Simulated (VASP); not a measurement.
# BePF (P4/nmm) in VASP: single point with PBE

Aim: the single point of BePF with PBE.

Program: VASP 6.6.1. These are calculated values, not measurements. Logs are shortened: lines on timing, memory, paths and dates and some standing lists are left out, and cuts for length are marked.

### 1 The cell of the first run

It takes space group P4/nmm (No. 129, tetragonal). Conventional cell: a = 3.772 Å, b = 3.772 Å, c = 7.338 Å, α = 90.00°, β = 90.00°, γ = 90.00°. Within 2.9 Å of Be (site symmetry -4m2) lie 4 P at 2.18 Å and 4 Be at 2.67 Å. F (site symmetry 4mm) has 1 P at 1.61 Å within 2.1 Å. P (site symmetry 4mm) has 1 F at 1.61 Å and 4 Be at 2.18 Å within 2.2 Å.

### 2 Single point, PBE

Input file INCAR:

```
PREC = Accurate
ENCUT = 600
EDIFF = 1E-6
ISMEAR = -1
SIGMA = 0.1059
LREAL = False
LASPH = True
NELM = 120
ALGO = Normal
ISIF = 2
LWAVE = False
LCHARG = True
GGA = PE
LELF = True
LVHAR = True
NBANDS = 23
GGA_COMPAT = False
```

Input file KPOINTS:

```
regular mesh
0
Gamma
  5 5 3
```

Input file POSCAR:

```
BePF
1.0
    3.7724834005      0.0000000000      0.0000000000
    0.0000000000      3.7724834005      0.0000000000
    0.0000000000      0.0000000000      7.3377123703
Be F P
2 2 2
Direct
    0.0000000000      0.0000000000      0.0000000000
    0.5000000000      0.5000000000      0.0000000000
    0.5000000000      0.0000000000      0.3675424905
    0.0000000000      0.5000000000      0.6324575095
    0.5000000000      0.0000000000      0.1478672538
    0.0000000000      0.5000000000      0.8521327462
```

Potentials or basis: VASP PAW PBE potentials, release 64 (Be, F, P).

Command:

```sh
$ cat potpaw_PBE.64/Be/POTCAR potpaw_PBE.64/F/POTCAR potpaw_PBE.64/P/POTCAR > POTCAR
$ mpirun -np 1 vasp_std > vasp.out
```

OUTCAR:

```text
PREC = Accurate
   ENCUT = 600
   EDIFF = 1E-6
   ISMEAR = -1
   LREAL = False
   LASPH = True
   NELM = 120
   ISIF = 2
   GGA = PE

 ion  position               nearest neighbor table
   1  0.000  0.000  0.000-   5 2.18   6 2.18   6 2.18   5 2.18
   2  0.500  0.500  0.000-   5 2.18   6 2.18   5 2.18   6 2.18
   3  0.500  0.000  0.368-   5 1.61
   4  0.000  0.500  0.632-   6 1.61
   5  0.500  0.000  0.148-   3 1.61   2 2.18   1 2.18   2 2.18   1 2.18
   6  0.000  0.500  0.852-   4 1.61   2 2.18   1 2.18   1 2.18   2 2.18

  LATTYP: Found a simple tetragonal cell.
 ALAT       =     3.7724834005
 C/A-ratio  =     1.9450615394

  Lattice vectors:

 A1 = (   3.7724834005,   0.0000000000,   0.0000000000)
 A2 = (   0.0000000000,   3.7724834005,   0.0000000000)
 A3 = (   0.0000000000,   0.0000000000,   7.3377123703)

Analysis of symmetry for initial positions (statically):
=====================================================================
 Subroutine PRICEL returns:
 Original cell was already a primitive cell.

 Routine SETGRP: Setting up the symmetry group for a
 simple tetragonal supercell.

 Subroutine GETGRP returns: Found 16 space group operations
 (whereof  8 operations were pure point group operations)
 out of a pool of 16 trial point group operations.

The static configuration has the point symmetry D_2d.
 The point group associated with its full space group is D_4h.

Analysis of symmetry for dynamics (positions and initial velocities):
=====================================================================
 Subroutine PRICEL returns:
 Original cell was already a primitive cell.

 Routine SETGRP: Setting up the symmetry group for a
 simple tetragonal supercell.

 Subroutine GETGRP returns: Found 16 space group operations
 (whereof  8 operations were pure point group operations)
 out of a pool of 16 trial point group operations.

The dynamic configuration has the point symmetry D_2d.
 The point group associated with its full space group is D_4h.

 Subroutine INISYM returns: Found 16 space group operations
 (whereof  8 operations are pure point group operations),
 and found     1 'primitive' translations

----------------------------------------------------------------------------------------

                                     Primitive cell

  volume of cell :     104.4276

  direct lattice vectors                    reciprocal lattice vectors
     3.772483401  0.000000000  0.000000000     0.265077376  0.000000000  0.000000000
     0.000000000  3.772483401  0.000000000     0.000000000  0.265077376  0.000000000
     0.000000000  0.000000000  7.337712370     0.000000000  0.000000000  0.136282257

  length of vectors
     3.772483401  3.772483401  7.337712370     0.265077376  0.265077376  0.136282257

  position of ions in fractional coordinates (direct lattice)
     0.000000000  0.000000000  0.000000000
     0.500000000  0.500000000  0.000000000
     0.500000000  0.000000000  0.367542490
     0.000000000  0.500000000  0.632457510
     0.500000000  0.000000000  0.147867254
     0.000000000  0.500000000  0.852132746

  ion indices of the primitive-cell ions
   primitive index   ion index
                 1           1
                 2           2
                 3           3
                 4           4
                 5           5
                 6           6

----------------------------------------------------------------------------------------

 KPOINTS: regular mesh

Automatic generation of k-mesh.
 Grid dimensions read from file:
 generate k-points for:    5    5    3

 Generating k-lattice:

  Cartesian coordinates                     Fractional coordinates (reciprocal lattice)
     0.053015475  0.000000000  0.000000000     0.200000000  0.000000000  0.000000000
     0.000000000  0.053015475  0.000000000     0.000000000  0.200000000  0.000000000
     0.000000000  0.000000000  0.045427419     0.000000000  0.000000000  0.333333333

  Length of vectors
     0.053015475  0.053015475  0.045427419

  Shift w.r.t. Gamma in fractional coordinates (k-lattice)
     0.000000000  0.000000000  0.000000000

 Subroutine IBZKPT returns following result:
 ===========================================

 Found     12 irreducible k-points:

 Following reciprocal coordinates:
            Coordinates               Weight
  0.000000  0.000000  0.000000      1.000000
  0.200000  0.000000  0.000000      4.000000
  0.400000  0.000000  0.000000      4.000000
  0.200000  0.200000  0.000000      4.000000
  0.400000  0.200000  0.000000      8.000000
  0.400000  0.400000  0.000000      4.000000
  0.000000  0.000000  0.333333      2.000000
  0.200000  0.000000  0.333333      8.000000
  0.400000  0.000000  0.333333      8.000000
  0.200000  0.200000  0.333333      8.000000
  0.400000  0.200000  0.333333     16.000000
  0.400000  0.400000  0.333333      8.000000
   k-points           NKPTS =     12   k-points in BZ     NKDIM =     12   number of bands    NBANDS=     23
   number of dos      NEDOS =    301   number of ions     NIONS =      6
   total plane-waves  NPLWV =  54000
   dimension x,y,z NGX =    30 NGY =   30 NGZ =   60
   dimension x,y,z NGXF=    60 NGYF=   60 NGZF=  120
   ions per type =               2   2   2
   NGX,Y,Z   is equivalent  to a cutoff of  13.22, 13.22, 13.59 a.u.
   NGXF,Y,Z  is equivalent  to a cutoff of  26.44, 26.44, 27.19 a.u.
 SYSTEM =  unknown system
   PREC   = accura    normal or accurate (medium, high low for compatibility)
   ISTART =      0    job   : 0-new  1-cont  2-samecut
   ICHARG =      2    charge: 1-file 2-atom 10-const
   ISPIN  =      1    spin polarized calculation?
   LNONCOLLINEAR =      F non collinear calculations
   LSORBIT =      F    spin-orbit coupling
   LASPH  =      T    aspherical Exc in radial PAW
   ENCUT  =  600.0 eV  44.10 Ry    6.64 a.u.   7.53  7.53 14.66*2*pi/ulx,y,z
   NELM   =    120;   NELMIN=  2; NELMDL= -5     # of ELM steps
   EDIFF  = 0.1E-05   stopping-criterion for ELM
   LREAL  =      F    real-space projection
   EDIFFG = 0.1E-04   stopping-criterion for IOM
   NSW    =      0    number of steps for IOM
   IBRION =     -1    ionic relax: 0-MD 1-quasi-New 2-CG
   NFREE  =      0    steps in history (QN), initial steepest desc. (CG)
   ISIF   =      2    stress and relaxation
   ISYM   =      2    0-nonsym 1-usesym 2-fastsym
   POTIM  = 0.5000    time-step for ionic-motion
   TEBEG  =    0.0;   TEEND  =   0.0 temperature during run
   PSTRESS=    0.0 pullay stress
   NELECT =      28.0000    total number of electrons
   NUPDOWN=      -1.0000    fix difference up-down
   EMIN   =  10.00;   EMAX   =-10.00  energy-range for DOS
   EFERMI =   0.00;   METHOD = LEGACY
   ISMEAR =    -1;   SIGMA  =   0.11  broadening in eV -4-tet -1-fermi 0-gaus
   EFERMI_NEDOS =   21; number of points for ismear=-14 and -15
   IALGO  =     38    algorithm
   IMIX   =      4    mixing-type and parameters
     AMIX     =   0.40;   BMIX     =  1.00
     AMIX_MAG =   1.60;   BMIX_MAG =  1.00
  volume/ion in A,a.u.               =      17.40       117.45
  Fermi-wavevector in a.u.,A,eV,Ry     =   1.055656  1.994900 15.162461  1.114409
  Thomas-Fermi vector in A             =   2.190862
   LORBIT       =      0    0 simple, 1 ext, 2 COOP (PROOUT), +10 PAW based schemes
   GGA     = PE    functional components
   LHFCALC =     F    Hartree Fock is set to
   AEXX    =    0.0000 exact exchange contribution
   IVDW    =     0    specifies the selected vdW correction
   LEPSILON=     F    determine dielectric tensor
   LRPA    =     F    only Hartree local field effects (RPA)
 non-spin polarized calculation
  energy-cutoff  :      600.00
  volume of cell :      104.43
 maximum number of plane-waves:      3513
 NGX is ok and might be reduce to    30

 number of electron      28.0000012 magnetization

 Free energy of the ion-electron system (eV)
  ---------------------------------------------------
  ext. energy  EPLUGINS =         0.00000000
  ---------------------------------------------------
  free energy    TOTEN  =       -27.40876698 eV

  energy without entropy =      -27.38941406  energy(sigma->0) =      -27.39909052

 E-fermi :   2.2380     XC(G=0):  -7.9693

 val. band max:        2.2184755896   @ k =   0.0000   0.0000   0.0000
 cond. band min:       2.7275478122   @ k =   0.2000   0.0000   0.3333
 fundamental gap:      0.5090722227
 Fermi energy:         2.2380472166

 k-point     1 :       0.0000    0.0000    0.0000
  band No.  band energies     occupation
      1     -23.6677      2.00000
      2     -23.6121      2.00000
      3     -10.5050      2.00000
      4      -8.6951      2.00000
      5      -6.1922      2.00000
      6      -4.2433      2.00000
[... 15 lines left out ...]
     22       9.9770      0.00000
     23       9.9773      0.00000

 k-point     2 :       0.2000    0.0000    0.0000
  band No.  band energies     occupation
      1     -23.6577      2.00000
      2     -23.6127      2.00000
      3     -10.2703      2.00000
      4      -8.7243      2.00000
      5      -6.1542      2.00000
      6      -4.7071      2.00000
[... 15 lines left out ...]
     22       9.4207      0.00000
     23      10.2641      0.00000

 k-point     3 :       0.4000    0.0000    0.0000
  band No.  band energies     occupation
      1     -23.6362      2.00000
      2     -23.6190      2.00000
      3      -9.6540      2.00000
      4      -8.9997      2.00000
      5      -6.0211      2.00000
      6      -5.5892      2.00000
[... 15 lines left out ...]
     22       8.8691      0.00000
     23      10.8710      0.00000
[... 183 lines left out ...]
 k-point    11 :       0.4000    0.2000    0.3333
  band No.  band energies     occupation
      1     -23.6296      2.00000
      2     -23.6164      2.00000
      3      -9.4860      2.00000
      4      -8.9435      2.00000
      5      -5.8379      2.00000
      6      -5.4052      2.00000
[... 15 lines left out ...]
     22      10.2623      0.00000
     23      10.7907      0.00000

 k-point    12 :       0.4000    0.4000    0.3333
  band No.  band energies     occupation
      1     -23.6182      2.00000
      2     -23.6132      2.00000
      3      -9.1109      2.00000
      4      -8.8826      2.00000
      5      -5.6004      2.00000
      6      -5.2608      2.00000
[... 15 lines left out ...]
     22      10.1460      0.00000
     23      10.3361      0.00000

------------------------ aborting loop because EDIFF is reached ----------------------------------------

  FORCE on cell =-STRESS in cart. coord.  units (eV):
  Direction    XX          YY          ZZ          XY          YZ          ZX
  --------------------------------------------------------------------------------------
  -------------------------------------------------------------------------------------
  Total       -0.0758976     -0.0758976      0.1762648      0.0000000      0.0000000      0.0000000
  in kB       -1.1644562     -1.1644562      2.7043365      0.0000000      0.0000000      0.0000000
  external PRESSURE =       0.1251414 kB  Pullay stress =       0.0000000 kB

 VOLUME and BASIS-vectors are now :
 -----------------------------------------------------------------------------
  energy-cutoff  :      600.00
  volume of cell :      104.43
      direct lattice vectors                 reciprocal lattice vectors
     3.772483401  0.000000000  0.000000000     0.265077376  0.000000000  0.000000000
     0.000000000  3.772483401  0.000000000     0.000000000  0.265077376  0.000000000
     0.000000000  0.000000000  7.337712370     0.000000000  0.000000000  0.136282257

 POSITION                                       TOTAL-FORCE (eV/Angst)
 -----------------------------------------------------------------------------------
      0.00000      0.00000      0.00000        -0.000000     -0.000000      0.000000
      1.88624      1.88624      0.00000        -0.000000      0.000000      0.000000
      1.88624      0.00000      2.69692        -0.000000      0.000000      0.086812
      0.00000      1.88624      4.64079         0.000000      0.000000     -0.086812
      1.88624      0.00000      1.08501        -0.000000      0.000000     -0.074913
      0.00000      1.88624      6.25270        -0.000000     -0.000000      0.074913
 -----------------------------------------------------------------------------------
    total drift:                                0.000000      0.000000      0.000000

  FREE ENERGIE OF THE ION-ELECTRON SYSTEM (eV)
  ---------------------------------------------------
  free  energy   TOTEN  =       -27.4087669835 eV

  energy  without entropy=      -27.3894140577  energy(sigma->0) =      -27.39909052
```

It took 35 s on 1 thread of Intel Xeon 8481C, shared host; peak memory 0.23 GiB.

Results:

| Property | Result |
| --- | --- |
| Free energy | -27.4088 eV |
| Pressure | 0.0 GPa |
| Largest force | 0.087 eV/Å |
| Band gap on the k mesh | zero (bands 14 and 15 overlap by 0.01 eV) |

Forces on the atoms (eV/Å):
```
Be   0.000  0.000  0.000
Be   0.000  0.000  0.000
F    0.000  0.000  0.087
F    0.000  0.000 -0.087
P    0.000  0.000 -0.075
P    0.000  0.000  0.075
```

Levels at points of the mesh, in eV from the Fermi level:
```tsv
k point	band 12	band 13	band 14	band 15	band 16	band 17
(0.00, 0.00, 0.00)	-3.71	-0.31	-0.02	-0.02	1.18	1.86
```

The gap in the log of VASP goes by the Fermi energy; the results here count the filled bands.